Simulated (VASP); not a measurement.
# Sn2GeO3 (P4/nmm) in VASP: single point with PBE

Aim: the single point of Sn2GeO3 with PBE.

Everything below comes from runs of VASP 6.6.1. Logs are shortened: lines on timing, memory, paths and dates and some standing lists are left out, and cuts for length are marked.

## (1) The cell of the first run

Symmetry: P4/nmm, No. 129, tetragonal system. Conventional cell: a = 3.792 Å, b = 3.792 Å, c = 14.703 Å, α = 90.00°, β = 90.00°, γ = 90.00°. Sn (site symmetry 4mm) has 4 O at 2.24 Å within 3.0 Å. Sn (site symmetry 4mm) has 4 O at 2.24 Å within 3.0 Å. Ge (site symmetry 4mm) has 4 O at 2.13 Å within 2.8 Å. Within 2.8 Å of O (site symmetry 2mm) lie 2 Ge at 2.13 Å and 2 Sn at 2.24 Å and 4 O at 2.68 Å. O (site symmetry -4m2) has 4 Sn at 2.24 Å and 4 O at 2.68 Å within 3.0 Å.

## (2) Single point, PBE

Contents of INCAR:

```
PREC = Accurate
ENCUT = 520
EDIFF = 1E-6
ISMEAR = 0
SIGMA = 0.1
LREAL = False
LASPH = True
NELM = 100
ALGO = Normal
ISIF = 2
LWAVE = False
LCHARG = False
GGA = PE
NBANDS = 72
```

Contents of KPOINTS:

```
Automatic mesh
0
Gamma
  4 4 2
```

Contents of POSCAR:

```
Sn2GeO3
1.0
    3.7917069000      0.0000000000      0.0000000000
    0.0000000000      3.7917069000      0.0000000000
    0.0000000000      0.0000000000     14.7027087000
Sn Ge O
4 2 6
Direct
    0.0000000000      0.5000000000      0.0808040000
    0.0000000000      0.5000000000      0.4077410000
    0.5000000000      0.0000000000      0.9191960000
    0.5000000000      0.0000000000      0.5922590000
    0.0000000000      0.5000000000      0.7395080000
    0.5000000000      0.0000000000      0.2604920000
    0.0000000000      0.0000000000      0.6728030000
    0.0000000000      0.0000000000      0.0000000000
    0.0000000000      0.0000000000      0.3271970000
    0.5000000000      0.5000000000      0.6728030000
    0.5000000000      0.5000000000      0.0000000000
    0.5000000000      0.5000000000      0.3271970000
```

Potentials or basis: VASP PAW PBE potentials, release 64 (Sn_d, Ge_d, O).

Started as:

```
> cat potpaw_PBE.64/Sn_d/POTCAR potpaw_PBE.64/Ge_d/POTCAR potpaw_PBE.64/O/POTCAR > POTCAR
> mpirun -np 1 vasp_std > vasp.out
```

OUTCAR:

```text
PREC = Accurate
   ENCUT = 520
   EDIFF = 1E-6
   ISMEAR = 0
   LREAL = False
   LASPH = True
   NELM = 100
   ISIF = 2
   GGA = PE

 ion  position               nearest neighbor table
   1  0.000  0.500  0.081-   8 2.24  11 2.24   8 2.24  11 2.24   3 3.58   3 3.58   3 3.58   3 3.58

   2  0.000  0.500  0.408-   9 2.24  12 2.24   9 2.24  12 2.24
   3  0.500  0.000  0.919-   8 2.24  11 2.24  11 2.24   8 2.24   1 3.58   1 3.58   1 3.58   1 3.58

   4  0.500  0.000  0.592-   7 2.24  10 2.24  10 2.24   7 2.24
   5  0.000  0.500  0.740-   7 2.13  10 2.13   7 2.13  10 2.13
   6  0.500  0.000  0.260-   9 2.13  12 2.13  12 2.13   9 2.13
   7  0.000  0.000  0.673-   5 2.13   5 2.13   4 2.24   4 2.24
   8  0.000  0.000  0.000-   1 2.24   3 2.24   1 2.24   3 2.24
   9  0.000  0.000  0.327-   6 2.13   6 2.13   2 2.24   2 2.24
  10  0.500  0.500  0.673-   5 2.13   5 2.13   4 2.24   4 2.24
  11  0.500  0.500  0.000-   1 2.24   3 2.24   3 2.24   1 2.24
  12  0.500  0.500  0.327-   6 2.13   6 2.13   2 2.24   2 2.24

  LATTYP: Found a simple tetragonal cell.
 ALAT       =     3.7917069000
 C/A-ratio  =     3.8775963142

  Lattice vectors:

 A1 = (   3.7917069000,   0.0000000000,   0.0000000000)
 A2 = (   0.0000000000,   3.7917069000,   0.0000000000)
 A3 = (   0.0000000000,   0.0000000000,  14.7027087000)

Analysis of symmetry for initial positions (statically):
=====================================================================
 Subroutine PRICEL returns:
 Original cell was already a primitive cell.

 Routine SETGRP: Setting up the symmetry group for a
 simple tetragonal supercell.

 Subroutine GETGRP returns: Found 16 space group operations
 (whereof  8 operations were pure point group operations)
 out of a pool of 16 trial point group operations.

The static configuration has the point symmetry D_2d.
 The point group associated with its full space group is D_4h.

Analysis of symmetry for dynamics (positions and initial velocities):
=====================================================================
 Subroutine PRICEL returns:
 Original cell was already a primitive cell.

 Routine SETGRP: Setting up the symmetry group for a
 simple tetragonal supercell.

 Subroutine GETGRP returns: Found 16 space group operations
 (whereof  8 operations were pure point group operations)
 out of a pool of 16 trial point group operations.

The dynamic configuration has the point symmetry D_2d.
 The point group associated with its full space group is D_4h.

 Subroutine INISYM returns: Found 16 space group operations
 (whereof  8 operations are pure point group operations),
 and found     1 'primitive' translations

----------------------------------------------------------------------------------------

                                     Primitive cell

  volume of cell :     211.3814

  direct lattice vectors                    reciprocal lattice vectors
     3.791706900  0.000000000  0.000000000     0.263733465  0.000000000  0.000000000
     0.000000000  3.791706900  0.000000000     0.000000000  0.263733465  0.000000000
     0.000000000  0.000000000 14.702708700     0.000000000  0.000000000  0.068014678

  length of vectors
     3.791706900  3.791706900 14.702708700     0.263733465  0.263733465  0.068014678

  position of ions in fractional coordinates (direct lattice)
     0.000000000  0.500000000  0.080804000
     0.000000000  0.500000000  0.407741000
     0.500000000  0.000000000  0.919196000
     0.500000000  0.000000000  0.592259000
     0.000000000  0.500000000  0.739508000
     0.500000000  0.000000000  0.260492000
     0.000000000  0.000000000  0.672803000
     0.000000000  0.000000000  0.000000000
     0.000000000  0.000000000  0.327197000
     0.500000000  0.500000000  0.672803000
     0.500000000  0.500000000  0.000000000
     0.500000000  0.500000000  0.327197000

  ion indices of the primitive-cell ions
   primitive index   ion index
                 1           1
                 2           2
                 3           3
                 4           4
                 5           5
                 6           6
                 7           7
                 8           8
                 9           9
                10          10
                11          11
                12          12

----------------------------------------------------------------------------------------

 KPOINTS: Automatic mesh

Automatic generation of k-mesh.
 Grid dimensions read from file:
 generate k-points for:    4    4    2

 Generating k-lattice:

  Cartesian coordinates                     Fractional coordinates (reciprocal lattice)
     0.065933366  0.000000000  0.000000000     0.250000000  0.000000000  0.000000000
     0.000000000  0.065933366  0.000000000     0.000000000  0.250000000  0.000000000
     0.000000000  0.000000000  0.034007339     0.000000000  0.000000000  0.500000000

  Length of vectors
     0.065933366  0.065933366  0.034007339

  Shift w.r.t. Gamma in fractional coordinates (k-lattice)
     0.000000000  0.000000000  0.000000000

 Subroutine IBZKPT returns following result:
 ===========================================

 Found     12 irreducible k-points:

 Following reciprocal coordinates:
            Coordinates               Weight
  0.000000  0.000000  0.000000      1.000000
  0.250000  0.000000  0.000000      4.000000
  0.500000  0.000000  0.000000      2.000000
  0.250000  0.250000  0.000000      4.000000
  0.500000  0.250000  0.000000      4.000000
  0.500000  0.500000  0.000000      1.000000
  0.000000  0.000000  0.500000      1.000000
  0.250000  0.000000  0.500000      4.000000
  0.500000  0.000000  0.500000      2.000000
  0.250000  0.250000  0.500000      4.000000
  0.500000  0.250000  0.500000      4.000000
  0.500000  0.500000  0.500000      1.000000
   k-points           NKPTS =     12   k-points in BZ     NKDIM =     12   number of bands    NBANDS=     72
   number of dos      NEDOS =    301   number of ions     NIONS =     12
   total plane-waves  NPLWV =  87808
   dimension x,y,z NGX =    28 NGY =   28 NGZ =  112
   dimension x,y,z NGXF=    56 NGYF=   56 NGZF=  224
   ions per type =               4   2   6
   NGX,Y,Z   is equivalent  to a cutoff of  12.28, 12.28, 12.66 a.u.
   NGXF,Y,Z  is equivalent  to a cutoff of  24.55, 24.55, 25.33 a.u.
 SYSTEM =  unknown system
   PREC   = accura    normal or accurate (medium, high low for compatibility)
   ISTART =      0    job   : 0-new  1-cont  2-samecut
   ICHARG =      2    charge: 1-file 2-atom 10-const
   ISPIN  =      1    spin polarized calculation?
   LNONCOLLINEAR =      F non collinear calculations
   LSORBIT =      F    spin-orbit coupling
   LASPH  =      T    aspherical Exc in radial PAW
   ENCUT  =  520.0 eV  38.22 Ry    6.18 a.u.   7.05  7.05 27.34*2*pi/ulx,y,z
   NELM   =    100;   NELMIN=  2; NELMDL= -5     # of ELM steps
   EDIFF  = 0.1E-05   stopping-criterion for ELM
   LREAL  =      F    real-space projection
   EDIFFG = 0.1E-04   stopping-criterion for IOM
   NSW    =      0    number of steps for IOM
   IBRION =     -1    ionic relax: 0-MD 1-quasi-New 2-CG
   NFREE  =      0    steps in history (QN), initial steepest desc. (CG)
   ISIF   =      2    stress and relaxation
   ISYM   =      2    0-nonsym 1-usesym 2-fastsym
   POTIM  = 0.5000    time-step for ionic-motion
   TEBEG  =    0.0;   TEEND  =   0.0 temperature during run
   PSTRESS=    0.0 pullay stress
   NELECT =     120.0000    total number of electrons
   NUPDOWN=      -1.0000    fix difference up-down
   EMIN   =  10.00;   EMAX   =-10.00  energy-range for DOS
   EFERMI =   0.00;   METHOD = LEGACY
   ISMEAR =     0;   SIGMA  =   0.10  broadening in eV -4-tet -1-fermi 0-gaus
   EFERMI_NEDOS =   21; number of points for ismear=-14 and -15
   IALGO  =     38    algorithm
   IMIX   =      4    mixing-type and parameters
     AMIX     =   0.40;   BMIX     =  1.00
     AMIX_MAG =   1.60;   BMIX_MAG =  1.00
  volume/ion in A,a.u.               =      17.62       118.87
  Fermi-wavevector in a.u.,A,eV,Ry     =   1.355542  2.561603 25.000623  1.837494
  Thomas-Fermi vector in A             =   2.482621
   LORBIT       =      0    0 simple, 1 ext, 2 COOP (PROOUT), +10 PAW based schemes
   GGA     = PE    functional components
   LHFCALC =     F    Hartree Fock is set to
   AEXX    =    0.0000 exact exchange contribution
   IVDW    =     0    specifies the selected vdW correction
   LEPSILON=     F    determine dielectric tensor
   LRPA    =     F    only Hartree local field effects (RPA)
 non-spin polarized calculation
 Gauss-broadening in eV      SIGMA  =   0.10
  energy-cutoff  :      520.00
  volume of cell :      211.38
 maximum number of plane-waves:      5740
   NGX = 15   NGY = 15   NGZ = 55

 number of electron     119.9999947 magnetization

 Free energy of the ion-electron system (eV)
  ---------------------------------------------------
  ext. energy  EPLUGINS =         0.00000000
  ---------------------------------------------------
  free energy    TOTEN  =       -68.48400312 eV

  energy without entropy =      -68.48400312  energy(sigma->0) =      -68.48400312

 E-fermi :   5.8563     XC(G=0):  -9.9806

 val. band max:        5.4327758251   @ k =   0.0000   0.0000   0.0000
 cond. band min:       6.3542732940   @ k =   0.5000   0.5000   0.0000
 fundamental gap:      0.9214974690
 Fermi energy:         5.8562983527

 k-point     1 :       0.0000    0.0000    0.0000
  band No.  band energies     occupation
      1     -19.1313      2.00000
      2     -19.1313      2.00000
      3     -19.0684      2.00000
      4     -19.0684      2.00000
      5     -19.0579      2.00000
      6     -19.0579      2.00000
[... 64 lines left out ...]
     71      10.8504      0.00000
     72      10.8504      0.00000
[... 823 lines left out ...]
     71      10.7286      0.00000
     72      10.7286      0.00000

------------------------ aborting loop because EDIFF is reached ----------------------------------------

  FORCE on cell =-STRESS in cart. coord.  units (eV):
  Direction    XX          YY          ZZ          XY          YZ          ZX
  --------------------------------------------------------------------------------------
  -------------------------------------------------------------------------------------
  Total        0.3472577      0.3472577      0.4207188      0.0000000      0.0000000     -0.0000000
  in kB        2.6320591      2.6320591      3.1888614      0.0000000      0.0000000     -0.0000000
  external PRESSURE =       2.8176599 kB  Pullay stress =       0.0000000 kB

 VOLUME and BASIS-vectors are now :
 -----------------------------------------------------------------------------
  energy-cutoff  :      520.00
  volume of cell :      211.38
      direct lattice vectors                 reciprocal lattice vectors
     3.791706900  0.000000000  0.000000000     0.263733465  0.000000000  0.000000000
     0.000000000  3.791706900  0.000000000     0.000000000  0.263733465  0.000000000
     0.000000000  0.000000000 14.702708700     0.000000000  0.000000000  0.068014678

 POSITION                                       TOTAL-FORCE (eV/Angst)
 -----------------------------------------------------------------------------------
      0.00000      1.89585      1.18804         0.000000      0.000000      0.074803
      0.00000      1.89585      5.99490         0.000000      0.000000      0.071433
      1.89585      0.00000     13.51467        -0.000000      0.000000     -0.074803
      1.89585      0.00000      8.70781        -0.000000      0.000000     -0.071433
      0.00000      1.89585     10.87277         0.000000      0.000000      0.075774
      1.89585      0.00000      3.82994        -0.000000      0.000000     -0.075774
      0.00000      0.00000      9.89203         0.000000      0.000000     -0.001449
      0.00000      0.00000      0.00000         0.000000     -0.000000     -0.000000
      0.00000      0.00000      4.81068         0.000000      0.000000      0.001449
      1.89585      1.89585      9.89203         0.000000      0.000000     -0.001449
      1.89585      1.89585      0.00000         0.000000      0.000000     -0.000000
      1.89585      1.89585      4.81068        -0.000000     -0.000000      0.001449
 -----------------------------------------------------------------------------------
    total drift:                                0.000000      0.000000     -0.000000

  FREE ENERGIE OF THE ION-ELECTRON SYSTEM (eV)
  ---------------------------------------------------
  free  energy   TOTEN  =       -68.4840031208 eV

  energy  without entropy=      -68.4840031207  energy(sigma->0) =      -68.48400312
```

Wall time 3 min (1 thread of Intel Xeon Platinum 8375C at 2.90GHz (Ice Lake), shared host); peak memory 0.36 GiB.

Results:

* Free energy: -68.4840 eV
* Pressure: 0.3 GPa
* Largest force: 0.076 eV/Å
* Band gap on the k mesh: 0.92 eV, indirect (least direct gap 1.50 eV)

Forces on the atoms (eV/Å):
```
Sn   0.000  0.000  0.075
Sn   0.000  0.000  0.071
Sn   0.000  0.000 -0.075
Sn   0.000  0.000 -0.071
Ge   0.000  0.000  0.076
Ge   0.000  0.000 -0.076
O    0.000  0.000 -0.001
O    0.000  0.000  0.000
O    0.000  0.000  0.001
O    0.000  0.000 -0.001
O    0.000  0.000  0.000
O    0.000  0.000  0.001
```

Caveat: spin-orbit coupling is left out, which moves the levels of the heavy elements. A k mesh can miss the band edges.
